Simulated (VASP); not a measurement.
Set up this calculation in VASP 6.6.1, as the native input.

```yaml
Task: single point
Functional: PBE
Potentials_or_basis: VASP PAW PBE potentials, release 64 (Be, H)
Cutoff: 600 eV
k_mesh: 5 × 5 × 2
Occupations: gaussian, width 0.15 eV
Spin: no spin polarisation
Dipole_correction: no
Further_INCAR_settings: ALGO = Normal; EDIFF = 1e-06; NBANDS = 13
```

The structure of BeH2 lies in POSCAR:

```
BeH2
1.0
    4.5467004318     -1.1131474461     -0.4034741951
    4.5467004318      1.1131474461     -0.4034741951
   -3.1873019214      0.0000000000      6.0879300302
Be H
2 4
Direct
    0.7456179236      0.7456179236      0.3531827422
    0.2543820764      0.2543820764      0.6468172578
    0.2097992714      0.2097992714      0.1927610063
    0.6255729730      0.6255729730      0.4321910675
    0.3744270270      0.3744270270      0.5678089325
    0.7902007286      0.7902007286      0.8072389937
```

The cell was generated, and may not be a known phase.

The input as run:

INCAR

```
  PREC = Accurate
  ENCUT = 600
  EDIFF = 1E-6
  ISMEAR = 0
  SIGMA = 0.15
  LREAL = False
  LASPH = True
  NELM = 120
  ALGO = Normal
  ISIF = 2
  LWAVE = False
  LCHARG = False
  GGA = PE
  NBANDS = 13
  GGA_COMPAT = False
```

KPOINTS

```
Automatic mesh
0
Gamma
  5 5 2
```

Potentials or basis: VASP PAW PBE potentials, release 64 (Be, H).

Command:

```bash
$ cat potpaw_PBE.64/Be/POTCAR potpaw_PBE.64/H/POTCAR > POTCAR
$ mpirun -np 1 vasp_std > vasp.out
```

It gave:

* Pressure: 0.3 GPa
* Largest force: 0.077 eV/Å
* Band gap on the k mesh: 2.41 eV (least direct gap 4.06 eV)

Caveat: the k points lie up to 0.59 Å⁻¹ apart.

Run time: 35 s on 1 thread of Intel Xeon 8481C, with other jobs on the host, peak memory 0.26 GiB.
